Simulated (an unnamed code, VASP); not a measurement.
One calculation of MgBe2Te2O, two programs

```
Mg Be Te O
1.0
     4.36750    0.00000    0.00000
    -2.18375    3.78236    0.00000
     0.00000    0.00000    7.86332
Mg Be Te O
1 2 2 1
Direct
  0.00000 0.00000 0.00000
  0.33333 0.66667 0.00000
  0.66667 0.33333 0.00000
  0.00000 0.00000 0.74114
  0.00000 0.00000 0.25886
  0.00000 0.00000 0.50000
```

Alike in both runs: task single point; functional PBE; k mesh 6 × 6 × 2; occupations gaussian, width 0.1 eV; no spin polarisation.

```csv
,VASP,unnamed code
version,VASP 6.6.1,unnamed code
potentials or method,"VASP PAW PBE potentials, release 64 (Mg, Be, Te, O)","scalar-relativistic, plane waves, PAW"
plane-wave cutoff (eV),520,420
valence electrons in the cell,24,52
```

```csv
,VASP,unnamed code,unnamed code less VASP
gap on the k mesh at the Fermi level (eV),none,none,-
pressure (GPa),21.6,21.7,+0.11
"traceless stress, the component that is largest in VASP (GPa)",46.70,46.98,+0.282
rms of the force components (eV/Å),2.681,2.668,-0.0128
```

Atom by atom the forces differ by 0.013 eV/Å (rms over components). A gap of «none» marks a metal or a gap that the smearing closes. VASP's potentials hold 24 valence electrons a cell and the unnamed code's 52, so a difference there can come from the potentials and not from the codes.

The k mesh is coarse, so the values compare programs but aren't converged. Spin-orbit coupling is off throughout.

How long it took:

|  | VASP | unnamed code |
| --- | --- | --- |
| wall time | not given | 3.7 s |
| run on | 1 core | 1 thread |
| processor | Intel Xeon 6975P-C (Granite Rapids) | Intel Xeon at 2.7 GHz |
| launch command | `mpirun -np 1 vasp_std > vasp.out` | `dft run input.yaml --threads 1 --pin off --max-ram 2560MiB --backend cpu --events-out ev --progress --plain --runs-dir out` |

Each time is that of a single run on a host shared with other jobs, which can slow it. A time includes anything else that the run computed. The unnamed code was a development build.
